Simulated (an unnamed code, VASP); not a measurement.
## One calculation of HfO2, two programs

File INCAR:

```
SYSTEM = HfO2
PREC     = Accurate       ! precision mode
ENCUT    = 520            ! plane-wave cutoff, eV
EDIFF    = 1E-6           ! SCF threshold, eV
ISMEAR   = 0              ! smearing method
SIGMA    = 0.05           ! smearing width, eV
LREAL    = .FALSE.        ! projectors in reciprocal space
LASPH    = .TRUE.         ! aspherical terms in the spheres
NELM     = 120            ! most SCF steps
ALGO     = Normal         ! electronic algorithm
ISIF     = 2              ! what is computed and relaxed
LWAVE    = .FALSE.        ! write WAVECAR
LCHARG   = .TRUE.         ! write CHGCAR
LDIPOL   = .TRUE.       
IDIPOL   = 3            
DIPOL    = 0.5 0.5 0.262
GGA      = PE             ! functional
IVDW     = 12             ! dispersion correction
LELF     = .TRUE.         ! ELF
LVHAR    = .TRUE.       
LVACPOTAV= .TRUE.       
NBANDS   = 18             ! bands
GGA_COMPAT= .FALSE.      
NELMDL   = -8
```

Contents of KPOINTS:

```
Automatic mesh
0
G
  9 9 1
  0 0 0
```

Contents of POSCAR:

```
HfO2
1.0
    3.2429183338      0.0000000000      0.0000000000
   -1.6214591669      2.8084496594      0.0000000000
    0.0000000000      0.0000000000     18.9470812416
Hf O
1 2
Direct
    0.0000000000      0.0000000000      0.2624964002
    0.3333333333      0.6666666667      0.3138784896
    0.6666666667      0.3333333333      0.2111143109
```

Input for the unnamed code:

```yaml
crystal:
  lattice:
    - [3.2429183338, 0.0, 0.0]
    - [-1.6214591669, 2.8084496594, 0.0]
    - [0.0, 0.0, 18.9470812416]
  atoms:
    - { symbol: Hf, position: [0.0, 0.0, 0.2624964002] }
    - { symbol: O, position: [0.3333333333, 0.6666666667, 0.3138784896] }
    - { symbol: O, position: [0.6666666667, 0.3333333333, 0.2111143109] }
basis:
  ecutwfc: 420
kpoints:
  mp_grid: { grid: [9, 9, 1] }
hamiltonian:
  xc: pbe
  pseudopotentials: { kind: paw, paw: { folder: soft_1 } }
  dispersion: d3bj
scf:
  occupations: { method: gaussian, width: 0.05 }
output:
  forces: true
  eigenvalues: true
  write_density: true
  write_potential: true
  elf: true
  volumetric_format: npy
efield:
  axis: 3
  dipole_correction: true
  ramp_width: 0.04
```

Alike in both runs: task single point; functional PBE; dispersion D3(BJ); k mesh 9 × 9 × 1; occupations gaussian, width 0.05 eV; no spin polarisation.

|  | VASP | unnamed code |
| --- | --- | --- |
| version | VASP 6.6.1 | unnamed code |
| potentials or method | VASP PAW PBE potentials, release 64 (Hf_pv, O), cutoff 520 eV | scalar-relativistic, plane waves, PAW |
| valence electrons in the cell | 22 | 38 |

```csv
,VASP,unnamed code,unnamed code less VASP
gap on the k mesh at the Fermi level (eV),4.88,4.87,-0.005
least direct gap on the mesh (eV),5.08,5.08,-0.002
rms of the force components (eV/Å),0.098,0.000,-0.0977
```

Atom by atom the forces differ by 0.098 eV/Å (rms over components). VASP's potentials hold 22 valence electrons a cell and the unnamed code's 38, so a difference there can come from the potentials and not from the codes. The unnamed code's warnings: xc potential rough in thin density.

Neither program's run includes spin-orbit coupling.

Run times:

- unnamed code: 6 s of wall time on 1 thread of an Arm Neoverse V2, started by `dft run input.yaml --threads 1 --pin off --max-ram 3072MiB --backend cpu --events-out ev --progress --plain --runs-dir out`.

Each run was timed once on a shared host, so it is rough. A time includes anything else that the run computed. The unnamed code was a development build. These times show the scale of the cost.
